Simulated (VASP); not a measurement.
Wanted: the native input for a VASP 6.6.1 run.

```
Task                   : single point
Functional             : PBE
Potentials or basis    : VASP PAW PBE potentials, release 64 (Cd, Te)
Cutoff                 : 520 eV
k mesh                 : 6 × 6 × 6
Occupations            : gaussian, width 0.05 eV
Spin                   : no spin polarisation
Dipole correction      : no
Further INCAR settings : ALGO = Normal; EDIFF = 1e-06; NBANDS = 16
```

The structure of CdTe lies in POSCAR:

```
CdTe
1.0
    0.0480750000      3.2050000000      3.2050000000
    3.2050000000      0.0480750000      3.2050000000
    3.2530750000      3.2530750000      0.0000000000
Cd Te
1 1
Direct
    0.0000000000      0.0000000000      0.0000000000
    0.2500000000      0.2500000000      0.2500000000
```

One way to write it, as run:

INCAR

```
SYSTEM = CdTe
PREC = Accurate
ENCUT = 520
EDIFF = 1E-6
ISMEAR = 0
SIGMA = 0.05
LREAL = .FALSE.
LASPH = .TRUE.
NELM = 60
ALGO = Normal
ISIF = 2
LWAVE = .FALSE.
LCHARG = .FALSE.
GGA = PE
NBANDS = 16
```

KPOINTS

```
Automatic mesh
0
G
  6 6 6
  0 0 0
```

Potentials or basis: VASP PAW PBE potentials, release 64 (Cd, Te).

Run with:

```bash
$ cat potpaw_PBE.64/Cd/POTCAR potpaw_PBE.64/Te/POTCAR > POTCAR
$ mpirun -np 1 vasp_std > vasp.out
```

It gave:

| Property | Result |
| --- | --- |
| Pressure | 4.5 GPa |
| Largest force | 0.239 eV/Å |
| Band gap on the k mesh | 0.82 eV, direct |

Caveat: spin-orbit coupling is left out, which moves the levels of the heavy elements.

It took 53 s on 1 thread of Intel(R) Xeon(R) Platinum 8375C CPU @ 2.90GHz (Ice Lake), with other jobs on the host, peak memory 0.22 GiB.
